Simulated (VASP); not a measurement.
Here is a VASP 6.6.1 calculation.

Contents of INCAR:

```
SYSTEM = ZrS2
PREC = Accurate ; ENCUT = 400
EDIFF = 1E-6 ; ISMEAR = 0
SIGMA = 0.02 ; LREAL = .FALSE.
LASPH = .TRUE. ; NELM = 120
ALGO = Normal ; ISIF = 2
LWAVE = .FALSE. ; LCHARG = .FALSE.
LDIPOL = .TRUE. ; IDIPOL = 3
DIPOL = 0.5 0.5 0.500 ; GGA = PE
IVDW = 12 ; NBANDS = 19
GGA_COMPAT = .FALSE. ; NELMDL = -8
```

The input KPOINTS:

```
regular mesh
0
G
  9 9 1
  0 0 0
```

Contents of POSCAR:

```
ZrS2
1.0
    3.4830000000      0.0000000000      0.0000000000
   -1.7415000000      3.0163664814      0.0000000000
    0.0000000000      0.0000000000     32.0000000000
Zr S
1 2
Direct
    0.0000000000      0.0000000000      0.5000000000
    0.3333333333      0.6666666667      0.5524375000
    0.3333333333      0.6666666667      0.4475625000
```

Potentials or basis: VASP PAW PBE potentials, release 64 (Zr_sv, S).

The run is started by

```bash
$ cat potpaw_PBE.64/Zr_sv/POTCAR potpaw_PBE.64/S/POTCAR > POTCAR
$ mpirun -np 1 vasp_std > vasp.out
```

Task: Estimate the dispersion energy per atom.

Result: -0.258 eV.

Task: Estimate the largest force.

Result: 1.213 eV/Å.

Forces on the atoms (eV/Å):
```
Zr   0.000  0.000  0.000
S    0.000  0.000 -1.213
S    0.000  0.000  1.213
```

Run time: the PBE+D3(BJ) single point behind this (3 atoms in its input) took 94 s on one MPI rank of Intel Xeon (Emerald Rapids). The host was shared with other jobs.
